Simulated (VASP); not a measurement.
# CmAs3: single point with PBEsol

Crystal: CmAs3.

```
CELL_PARAMETERS angstrom
4.28673 0.00000 0.00000
0.00000 4.28673 0.00000
0.00000 0.00000 4.28673
ATOMIC_POSITIONS crystal
Cm 0.00000 0.00000 0.00000
As 0.00000 0.50000 0.50000
As 0.50000 0.50000 0.00000
As 0.50000 0.00000 0.50000
```

| Property | Result |
| --- | --- |
| Program | VASP 6.6.1 |
| Task | single point |
| Functional | PBEsol |
| Potentials or basis | VASP PAW PBE potentials, release 64 (Cm, As) |
| Cutoff | 520 eV |
| k mesh | 8 × 8 × 8 |
| Occupations | gaussian, width 0.05 eV |
| Spin | collinear spin |
| Starting moments | [7.05, 0.0, 0.0, 0.0] μB |
| Dipole correction | no |
| k mesh for the DOS | 12 × 12 × 12 |
| Occupations for the DOS | tetrahedron |
| Further INCAR settings | ALGO = Normal; EDIFF = 1e-06 |

```json
{
  "Net moment": "-0.35 μB per cell",
  "Site moments": "Cm -0.42; As +0.02 μB",
  "Valence electrons inside the program's atomic spheres": "Cm 16.41; As 2.69"
}
```

Levels at points of the mesh, in eV from the Fermi level:
Spin up:
| k point | band 13 | band 14 | band 15 | band 16 | band 17 | band 18 | band 19 | band 20 |
| --- | --- | --- | --- | --- | --- | --- | --- | --- |
| (0.00, 0.00, 0.00) | -1.16 | -0.51 | 0.12 | 0.12 | 0.12 | 1.41 | 1.81 | 1.81 |
| (0.50, 0.00, 0.00) | -1.90 | -1.19 | -0.58 | 0.06 | 0.06 | 0.15 | 0.60 | 0.95 |
| (0.50, 0.50, 0.00) | -1.41 | -1.41 | -0.16 | -0.16 | -0.06 | 0.01 | 0.38 | 1.07 |
| (0.50, 0.50, 0.50) | -0.17 | -0.17 | -0.17 | 0.07 | 0.07 | 0.07 | 1.32 | 3.84 |
Spin down:
```csv
k point,band 15,band 16,band 17,band 18,band 19,band 20
"(0.00, 0.00, 0.00)",0.26,0.26,0.26,1.41,1.53,1.53
"(0.50, 0.00, 0.00)",-0.38,-0.27,-0.27,0.13,0.25,0.59
"(0.50, 0.50, 0.00)",-0.59,-0.24,-0.24,0.07,0.52,0.52
"(0.50, 0.50, 0.50)",-0.03,-0.03,-0.03,0.39,1.30,3.84
```

It took 3.2 min on 1 thread of Intel(R) Xeon(R) 6975P-C (Granite Rapids), on a shared host, peak memory 0.4 GiB.

Caveat: the magnetic or orbital state may not be the lowest; a moment this small can come from the mesh or the smearing; spin-orbit coupling is left out, which moves the levels of the heavy elements.
